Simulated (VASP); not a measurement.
# LiZrN in VASP: a series of runs

The runs below take LiZrN through single point, with PBE.

All numbers are computed with VASP 6.6.1; they aren't measurements. Logs are shortened: lines on timing, memory, paths and dates and some standing lists are left out, and cuts for length are marked.

### 1 The cell of the first run

It takes space group P4/nmm (No. 129, tetragonal). Conventional cell: a = 4.053 Å, b = 4.053 Å, c = 6.913 Å, α = 90.00°, β = 90.00°, γ = 90.00°. Within 4.1 Å of Li (site symmetry 4mm) lie 8 Li at 3.08 to 4.05 Å and 6 Zr at 3.35 to 3.63 Å and 4 N at 3.53 Å. Zr (site symmetry 4mm) has 4 N at 2.14 Å within 2.8 Å. N (site symmetry -4m2) has 4 Zr at 2.14 Å and 4 N at 2.87 Å within 2.9 Å.

The cell was generated, and may not be a known phase.

### 2 Single point, PBE

Contents of INCAR:

```
  PREC = Accurate
  ENCUT = 520
  EDIFF = 1E-6
  ISMEAR = 0
  SIGMA = 0.1
  LREAL = F
  LASPH = T
  NELM = 60
  ALGO = Normal
  ISIF = 2
  LWAVE = F
  LCHARG = T
  GGA = PE
  LELF = T
  LVHAR = T
  NBANDS = 29
```

Contents of KPOINTS:

```
regular mesh
0
Gamma
  10 10 6
```

Contents of POSCAR:

```
LiZrN
1.0
    4.0529500685      0.0000000000      0.0000000000
    0.0000000000      4.0529500685      0.0000000000
    0.0000000000      0.0000000000      6.9132794223
Li Zr N
2 2 2
Direct
    0.0000000000      0.5000000000      0.5815078165
    0.5000000000      0.0000000000      0.4184921835
    0.0000000000      0.5000000000      0.0973469217
    0.5000000000      0.0000000000      0.9026530783
    0.0000000000      0.0000000000      0.0000000000
    0.5000000000      0.5000000000      0.0000000000
```

Potentials or basis: VASP PAW PBE potentials, release 64 (Li_sv, Zr_sv, N).

On the command line:

```bash
cat potpaw_PBE.64/Li_sv/POTCAR potpaw_PBE.64/Zr_sv/POTCAR potpaw_PBE.64/N/POTCAR > POTCAR
mpirun -np 1 vasp_std > vasp.out
```

OUTCAR:

```text
PREC = Accurate
   ENCUT = 520
   EDIFF = 1E-6
   ISMEAR = 0
   LREAL = F
   LASPH = T
   NELM = 60
   ISIF = 2
   GGA = PE

 ion  position               nearest neighbor table
   1  0.000  0.500  0.582-
   2  0.500  0.000  0.418-
   3  0.000  0.500  0.097-   5 2.14   6 2.14   5 2.14   6 2.14   4 3.17   4 3.17   4 3.17   4 3.17

   4  0.500  0.000  0.903-   5 2.14   6 2.14   6 2.14   5 2.14   3 3.17   3 3.17   3 3.17   3 3.17

   5  0.000  0.000  0.000-   3 2.14   4 2.14   3 2.14   4 2.14
   6  0.500  0.500  0.000-   3 2.14   4 2.14   4 2.14   3 2.14

  LATTYP: Found a simple tetragonal cell.
 ALAT       =     4.0529500685
 C/A-ratio  =     1.7057400919

  Lattice vectors:

 A1 = (   4.0529500685,   0.0000000000,   0.0000000000)
 A2 = (   0.0000000000,   4.0529500685,   0.0000000000)
 A3 = (   0.0000000000,   0.0000000000,   6.9132794223)

Analysis of symmetry for initial positions (statically):
=====================================================================
 Subroutine PRICEL returns:
 Original cell was already a primitive cell.

 Routine SETGRP: Setting up the symmetry group for a
 simple tetragonal supercell.

 Subroutine GETGRP returns: Found 16 space group operations
 (whereof  8 operations were pure point group operations)
 out of a pool of 16 trial point group operations.

The static configuration has the point symmetry D_2d.
 The point group associated with its full space group is D_4h.

Analysis of symmetry for dynamics (positions and initial velocities):
=====================================================================
 Subroutine PRICEL returns:
 Original cell was already a primitive cell.

 Routine SETGRP: Setting up the symmetry group for a
 simple tetragonal supercell.

 Subroutine GETGRP returns: Found 16 space group operations
 (whereof  8 operations were pure point group operations)
 out of a pool of 16 trial point group operations.

The dynamic configuration has the point symmetry D_2d.
 The point group associated with its full space group is D_4h.

 Subroutine INISYM returns: Found 16 space group operations
 (whereof  8 operations are pure point group operations),
 and found     1 'primitive' translations

----------------------------------------------------------------------------------------

                                     Primitive cell

  volume of cell :     113.5603

  direct lattice vectors                    reciprocal lattice vectors
     4.052950069  0.000000000  0.000000000     0.246733856  0.000000000  0.000000000
     0.000000000  4.052950069  0.000000000     0.000000000  0.246733856  0.000000000
     0.000000000  0.000000000  6.913279422     0.000000000  0.000000000  0.144649151

  length of vectors
     4.052950069  4.052950069  6.913279422     0.246733856  0.246733856  0.144649151

  position of ions in fractional coordinates (direct lattice)
     0.000000000  0.500000000  0.581507817
     0.500000000  0.000000000  0.418492183
     0.000000000  0.500000000  0.097346922
     0.500000000  0.000000000  0.902653078
     0.000000000  0.000000000  0.000000000
     0.500000000  0.500000000  0.000000000

  ion indices of the primitive-cell ions
   primitive index   ion index
                 1           1
                 2           2
                 3           3
                 4           4
                 5           5
                 6           6

----------------------------------------------------------------------------------------

 KPOINTS: regular mesh

Automatic generation of k-mesh.
 Grid dimensions read from file:
 generate k-points for:   10   10    6

 Generating k-lattice:

  Cartesian coordinates                     Fractional coordinates (reciprocal lattice)
     0.024673386  0.000000000  0.000000000     0.100000000  0.000000000  0.000000000
     0.000000000  0.024673386  0.000000000     0.000000000  0.100000000  0.000000000
     0.000000000  0.000000000  0.024108192     0.000000000  0.000000000  0.166666667

  Length of vectors
     0.024673386  0.024673386  0.024108192

  Shift w.r.t. Gamma in fractional coordinates (k-lattice)
     0.000000000  0.000000000  0.000000000

 Subroutine IBZKPT returns following result:
 ===========================================

 Found     84 irreducible k-points:

 Following reciprocal coordinates:
            Coordinates               Weight
  0.000000  0.000000  0.000000      1.000000
  0.100000  0.000000  0.000000      4.000000
  0.200000  0.000000  0.000000      4.000000
  0.300000  0.000000  0.000000      4.000000
  0.400000  0.000000  0.000000      4.000000
  0.500000  0.000000  0.000000      2.000000
[... 16 lines left out ...]
  0.100000  0.000000  0.166667      8.000000
  0.200000  0.000000  0.166667      8.000000
 [... further k-points ...]
   k-points           NKPTS =     84   k-points in BZ     NKDIM =     84   number of bands    NBANDS=     29
   number of dos      NEDOS =    301   number of ions     NIONS =      6
[... 58 lines left out ...]
  ext. energy  EPLUGINS =         0.00000000
  ---------------------------------------------------
  free energy    TOTEN  =       -42.35385883 eV

  energy without entropy =      -42.34307333  energy(sigma->0) =      -42.34846608

 E-fermi :   4.6360     XC(G=0):  -8.9503

 val. band max:        4.6309178539   @ k =   0.2000   0.2000   0.1667
 cond. band min:       4.6433240922   @ k =   0.3000   0.1000   0.0000
 fundamental gap:      0.0124062384
 Fermi energy:         4.6360147826

 k-point     1 :       0.0000    0.0000    0.0000
  band No.  band energies     occupation
      1     -44.9298      2.00000
      2     -44.7984      2.00000
      3     -42.1497      2.00000
      4     -42.1391      2.00000
      5     -23.2529      2.00000
      6     -23.2529      2.00000
[... 21 lines left out ...]
     28       8.2972      0.00000
     29       8.7654      0.00000

 k-point     2 :       0.1000    0.0000    0.0000
  band No.  band energies     occupation
      1     -44.9263      2.00000
      2     -44.8013      2.00000
      3     -42.1495      2.00000
      4     -42.1394      2.00000
      5     -23.2680      2.00000
      6     -23.2411      2.00000
[... 21 lines left out ...]
     28       8.3356      0.00000
     29       8.7761      0.00000

 k-point     3 :       0.2000    0.0000    0.0000
  band No.  band energies     occupation
      1     -44.9161      2.00000
      2     -44.8098      2.00000
      3     -42.1487      2.00000
      4     -42.1401      2.00000
      5     -23.3028      2.00000
      6     -23.2068      2.00000
[... 21 lines left out ...]
     28       8.3030      0.00000
     29       8.9022      0.00000

 k-point     4 :       0.3000    0.0000    0.0000
  band No.  band energies     occupation
      1     -44.9005      2.00000
      2     -44.8232      2.00000
      3     -42.1475      2.00000
      4     -42.1412      2.00000
      5     -23.3361      2.00000
      6     -23.2137      2.00000
[... 21 lines left out ...]
     28       8.3804      0.00000
     29       8.9585      0.00000

 k-point     5 :       0.4000    0.0000    0.0000
  band No.  band energies     occupation
      1     -44.8813      2.00000
      2     -44.8407      2.00000
      3     -42.1459      2.00000
      4     -42.1427      2.00000
      5     -23.3491      2.00000
      6     -23.2830      2.00000
[... 21 lines left out ...]
     28       8.3075      0.00000
     29       8.8880      0.00000
[... 510 lines left out ...]
     28       7.6550      0.00000
     29       9.2589      0.00000

 k-point    22 :       0.0000    0.0000    0.1667
  band No.  band energies     occupation
      1     -44.9298      2.00000
      2     -44.7984      2.00000
      3     -42.1497      2.00000
      4     -42.1391      2.00000
      5     -23.2529      2.00000
      6     -23.2529      2.00000
[... 21 lines left out ...]
     28       8.3372      0.00000
     29       8.8072      0.00000

 k-point    23 :       0.1000    0.0000    0.1667
  band No.  band energies     occupation
      1     -44.9263      2.00000
      2     -44.8013      2.00000
      3     -42.1495      2.00000
      4     -42.1394      2.00000
      5     -23.2680      2.00000
      6     -23.2411      2.00000
[... 21 lines left out ...]
     28       8.3900      0.00000
     29       8.8131      0.00000

 k-point    24 :       0.2000    0.0000    0.1667
  band No.  band energies     occupation
      1     -44.9161      2.00000
      2     -44.8098      2.00000
      3     -42.1487      2.00000
      4     -42.1401      2.00000
      5     -23.3028      2.00000
      6     -23.2068      2.00000
[... 21 lines left out ...]
     28       8.3282      0.00000
     29       8.7936      0.00000

 [... further k-points ...]

------------------------ aborting loop because EDIFF is reached ----------------------------------------

  FORCE on cell =-STRESS in cart. coord.  units (eV):
  Direction    XX          YY          ZZ          XY          YZ          ZX
  --------------------------------------------------------------------------------------
  -------------------------------------------------------------------------------------
  Total        0.1075458      0.1075458     -0.0381358      0.0000000      0.0000000     -0.0000000
  in kB        1.5173215      1.5173215     -0.5380428      0.0000000      0.0000000     -0.0000000
  external PRESSURE =       0.8322001 kB  Pullay stress =       0.0000000 kB

 VOLUME and BASIS-vectors are now :
 -----------------------------------------------------------------------------
  energy-cutoff  :      520.00
  volume of cell :      113.56
      direct lattice vectors                 reciprocal lattice vectors
     4.052950069  0.000000000  0.000000000     0.246733856  0.000000000  0.000000000
     0.000000000  4.052950069  0.000000000     0.000000000  0.246733856  0.000000000
     0.000000000  0.000000000  6.913279422     0.000000000  0.000000000  0.144649151

 POSITION                                       TOTAL-FORCE (eV/Angst)
 -----------------------------------------------------------------------------------
      0.00000      2.02648      4.02013        -0.000000      0.000000      0.004882
      2.02648      0.00000      2.89315        -0.000000     -0.000000     -0.004882
      0.00000      2.02648      0.67299         0.000000     -0.000000      0.033381
      2.02648      0.00000      6.24029        -0.000000     -0.000000     -0.033381
      0.00000      0.00000      0.00000        -0.000000     -0.000000      0.000000
      2.02648      2.02648      0.00000         0.000000     -0.000000      0.000000
 -----------------------------------------------------------------------------------
    total drift:                                0.000000      0.000000     -0.000000

  FREE ENERGIE OF THE ION-ELECTRON SYSTEM (eV)
  ---------------------------------------------------
  free  energy   TOTEN  =       -42.3538588282 eV

  energy  without entropy=      -42.3430733286  energy(sigma->0) =      -42.34846608
```

Wall time 1.9 min (1 thread of Intel Xeon 6975P-C (Granite Rapids), shared host); peak memory 0.36 GiB.

What came out:

```yaml
Free_energy: -42.3539 eV
Largest_force: 0.033 eV/Å
Band_gap_on_the_k_mesh: zero (bands 20 and 21 overlap by 1.12 eV)
```

Forces in eV/Å, atoms in the order of the input:
```
Li   0.000  0.000  0.005
Li   0.000  0.000 -0.005
Zr   0.000  0.000  0.033
Zr   0.000  0.000 -0.033
N    0.000  0.000  0.000
N    0.000  0.000  0.000
```

Caveat: the cutoff is under 1.25 times the usual one of these potentials, so pressure, stress and relaxed cells hold a basis-set (Pulay) error.

### 3 Single point, PBE

Contents of INCAR:

```
SYSTEM = LiZrN
PREC = Accurate
ENCUT = 520
EDIFF = 1E-6
ISMEAR = 0
SIGMA = 0.2
LREAL = .False.
LASPH = .True.
NELM = 60
ALGO = Normal
ISIF = 2
LWAVE = .False.
LCHARG = .False.
GGA = PE
NBANDS = 52
```

Contents of KPOINTS:

```
regular mesh
0
Gamma
  6 6 2
  0 0 0
```

Contents of POSCAR:

```
LiZrN
1.0
    4.0529500685      0.0000000000      0.0000000000
    0.0000000000      4.0529500685      0.0000000000
    0.0000000000      0.0000000000     13.8265588446
Li Zr N
4 4 4
Direct
    0.0000000000      0.5000000000      0.2907539083
    1.0000000000      0.5000000000      0.7907539083
    0.5000000000      0.0000000000      0.2092460917
    0.5000000000      1.0000000000      0.7092460917
    1.0000000000      0.5000000000      0.0486734609
    0.0000000000      0.5000000000      0.5486734609
    0.5000000000      0.0000000000      0.4513265391
    0.5000000000      0.0000000000      0.9513265391
    0.0000000000      0.0000000000      0.5000000000
    0.0000000000      0.0000000000      0.0000000000
    0.5000000000      0.5000000000      0.5000000000
    0.5000000000      0.5000000000      1.0000000000
```

Potentials or basis: VASP PAW PBE potentials, release 64 (Li_sv, Zr_sv, N).

On the command line:

```bash
cat potpaw_PBE.64/Li_sv/POTCAR potpaw_PBE.64/Zr_sv/POTCAR potpaw_PBE.64/N/POTCAR > POTCAR
mpirun -np 1 vasp_std > vasp.out
```

It took 2.1 min on 1 thread of Intel Xeon 6975P-C (Granite Rapids), shared host; peak memory 0.4 GiB.

The run converged. Its results:

| Quantity | Value |
| --- | --- |
| Free energy | -84.7193 eV |
| Largest force | 0.141 eV/Å |
| Band gap on the k mesh | zero (bands 40 and 41 overlap by 0.98 eV) |

Forces in eV/Å, atoms in the order of the input:
```
Li   0.000  0.000  0.001
Li   0.000  0.000  0.001
Li   0.000  0.000 -0.001
Li   0.000  0.000 -0.001
Zr   0.000  0.000  0.141
Zr   0.000  0.000  0.141
Zr   0.000  0.000 -0.141
Zr   0.000  0.000 -0.141
N    0.000  0.000  0.000
N    0.000  0.000  0.000
N    0.000  0.000  0.000
N    0.000  0.000  0.000
```

Levels at points of the mesh, in eV from the Fermi level:
```csv
k point,band 38,band 39,band 40,band 41,band 42,band 43
"(0.00, 0.00, 0.00)",-2.31,-1.35,-0.81,-0.80,-0.02,2.31
"(0.50, 0.00, 0.00)",-1.38,-0.87,-0.87,-0.01,-0.01,1.00
"(0.50, 0.50, 0.00)",-0.41,-0.31,-0.31,-0.22,-0.22,0.64
"(0.00, 0.00, 0.50)",-2.68,-0.80,-0.80,-0.69,-0.69,2.40
"(0.50, 0.00, 0.50)",-1.18,-1.18,-1.18,0.50,0.50,0.50
"(0.50, 0.50, 0.50)",-0.26,-0.26,-0.26,-0.09,-0.09,-0.09
```

Caveat: the cutoff is under 1.25 times the usual one of these potentials, so pressure, stress and relaxed cells hold a basis-set (Pulay) error.

### 4 Single point, PBE

Contents of INCAR:

```
PREC     = Accurate       # precision mode
ENCUT    = 520            # plane-wave cutoff, eV
EDIFF    = 1E-7           # SCF threshold, eV
ISMEAR   = 0              # smearing method
SIGMA    = 0.2            # smearing width, eV
LREAL    = F              # projectors in reciprocal space
LASPH    = T              # aspherical terms in the spheres
NELM     = 60             # most SCF steps
ALGO     = Normal         # electronic algorithm
ISIF     = 2              # what is computed and relaxed
LWAVE    = F              # write WAVECAR
LCHARG   = F              # write CHGCAR
GGA      = PE             # functional
NBANDS   = 52             # bands
```

Contents of KPOINTS:

```
regular mesh
0
Gamma
  6 6 2
```

Contents of POSCAR:

```
LiZrN
1.0
    4.0203744574     -0.0005395273     -0.0017410649
   -0.0006202363      4.0148903978     -0.0051631412
   -0.0054264518     -0.0138895470     14.0935808231
Li Zr N
4 4 4
Direct
    0.0013459160      0.4994270619      0.2881351721
    0.9984753645      0.5002560596      0.7881174935
    0.5014518042     -0.0006724278      0.2118370410
    0.4983135419      0.9996201779      0.7118975948
    1.0011002455      0.5018518164      0.0508341091
   -0.0006409470      0.4993444853      0.5508763130
    0.4990643379     -0.0014774367      0.4491521763
    0.5007157616      0.0010393368      0.9491500762
   -0.0008081926     -0.0011940632      0.4999120976
    0.0008990069      0.0014291602     -0.0001672685
    0.4991086705      0.4988604473      0.5001212136
    0.5009744905      0.5015153823      1.0001339814
```

On the command line:

```bash
cat potpaw_PBE.64/Li_sv/POTCAR potpaw_PBE.64/Zr_sv/POTCAR potpaw_PBE.64/N/POTCAR > POTCAR
mpirun -np 1 vasp_std > vasp.out
```

It took 5.2 min on 1 thread of Intel Xeon 6975P-C (Granite Rapids), shared host; peak memory 0.52 GiB.

The run converged. Its results:

| Item | Value |
| --- | --- |
| Free energy | -84.7327 eV |
| Largest force | 0.029 eV/Å |
| Band gap on the k mesh | zero (bands 40 and 41 overlap by 0.79 eV) |

Forces in eV/Å, atoms in the order of the input:
```
Li  -0.001  0.001  0.003
Li   0.002  0.000  0.004
Li  -0.001  0.000 -0.003
Li   0.001  0.000 -0.004
Zr  -0.004 -0.007  0.027
Zr  -0.003 -0.005  0.024
Zr   0.003  0.003 -0.024
Zr   0.002  0.002 -0.028
N    0.000  0.003 -0.005
N    0.000  0.002  0.001
N    0.002  0.001  0.004
N   -0.001 -0.001  0.001
```

Levels at points of the mesh, in eV from the Fermi level:
```tsv
k point	band 38	band 39	band 40	band 41	band 42	band 43
(0.00, 0.00, 0.00)	-2.37	-1.33	-0.64	-0.64	-0.20	2.53
(0.50, 0.00, 0.00)	-1.38	-0.87	-0.87	-0.13	-0.12	0.82
(0.00, 0.50, 0.00)	-1.37	-0.87	-0.86	-0.14	-0.13	0.82
(0.50, 0.50, 0.00)	-0.44	-0.23	-0.23	-0.15	-0.15	0.52
(0.00, 0.00, 0.50)	-2.68	-0.77	-0.77	-0.64	-0.64	2.60
(0.50, 0.00, 0.50)	-1.18	-1.18	-1.18	0.36	0.37	0.37
(0.00, 0.50, 0.50)	-1.18	-1.18	-1.18	0.36	0.36	0.37
(0.50, 0.50, 0.50)	-0.19	-0.19	-0.19	-0.14	-0.14	-0.14
```

Caveat: the cutoff is under 1.25 times the usual one of these potentials, so pressure, stress and relaxed cells hold a basis-set (Pulay) error.

### 5 Summary

| cell | k mesh | smearing | gap on the mesh (eV) | largest force (eV/Å) |
| --- | --- | --- | --- | --- |
| a = 4.053, b = 4.053, c = 6.913 Å, 6 atoms, atomic positions A | 10 × 10 × 6 | gaussian 0.1 eV | none | 0.03 |
| a = 4.053, b = 4.053, c = 13.827 Å, 12 atoms, atomic positions B | 6 × 6 × 2 | gaussian 0.2 eV | none | 0.14 |
| a = 4.020, b = 4.015, c = 14.094 Å, angles 90.1, 90.0, 90.0°, 12 atoms, atomic positions C | 6 × 6 × 2 | gaussian 0.2 eV | none | 0.03 |

Alike in all rows: task single point; level PBE; potentials or basis VASP PAW PBE potentials, release 64 (Li_sv, Zr_sv, N); no spin polarisation; cutoff (eV) 520.

Caveats: the cutoff is under 1.25 times the usual one of these potentials, so pressure, stress and relaxed cells hold a basis-set (Pulay) error.

Total energies depend on the potentials used, so only differences within one code and one set of settings carry meaning.

The gap in the log of VASP goes by the Fermi energy; the results here count the filled bands.